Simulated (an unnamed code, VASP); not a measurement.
Two plane-wave programs on CuO

```
CELL_PARAMETERS angstrom
2.08142 -2.08242 0.16297
2.08142 2.08242 0.16297
-0.40353 0.00000 5.13527
ATOMIC_POSITIONS crystal
Cu 0.00000 0.50000 0.00000
Cu 0.50000 0.00000 0.50000
O 0.60813 0.39187 0.25000
O 0.49992 0.50008 0.75000
```

Alike in both runs: task single point; functional PBE; k mesh 16 × 16 × 10; occupations gaussian, width 0.15 eV; no spin polarisation.

|  | VASP | unnamed code |
| --- | --- | --- |
| version | VASP 6.6.1 | unnamed code |
| potentials or method | VASP PAW PBE potentials, release 64 (Cu, O) | scalar-relativistic, plane waves, PAW |
| plane-wave cutoff (eV) | 520 | 420 |
| valence electrons in the cell | 34 | 50 |

VASP gave:

| Item | Value |
| --- | --- |
| gap on the k mesh at the Fermi level (eV) | none |
| pressure (GPa) | 6.4 |
| traceless stress, the component that is largest in VASP (GPa) | -10.64 |
| rms of the force components (eV/Å) | 1.282 |

What did the unnamed code give for the same quantities?

gap on the k mesh at the Fermi level (eV): none; pressure (GPa): 5.6; traceless stress, the component that is largest in VASP (GPa): -9.90; rms of the force components (eV/Å): 1.247.

Atom by atom the forces differ by 0.041 eV/Å (rms over components). A gap of «none» marks a metal or a gap that the smearing closes. The functional is the same, so the differences come from potentials, cutoffs and numerics. VASP's potentials hold 34 valence electrons a cell and the unnamed code's 50, so a difference there can come from the potentials and not from the codes.

Cost of the runs:

|  | VASP | unnamed code |
| --- | --- | --- |
| wall time | not given | 24 s |
| run on | 1 core | 2 threads |
| processor | Intel Xeon Platinum 8375C (Ice Lake) | Intel Xeon Platinum 8488C (Sapphire Rapids) |
| launch command | `mpirun -np 1 vasp_std > vasp.out` | `dft run input.yaml --threads 2 --pin off --max-ram 5120MiB --backend cpu --events-out ev --progress --plain --runs-dir out` |

Each run was timed once on a shared host, so it is rough. A time includes anything else that the run computed. The unnamed code was a development build.
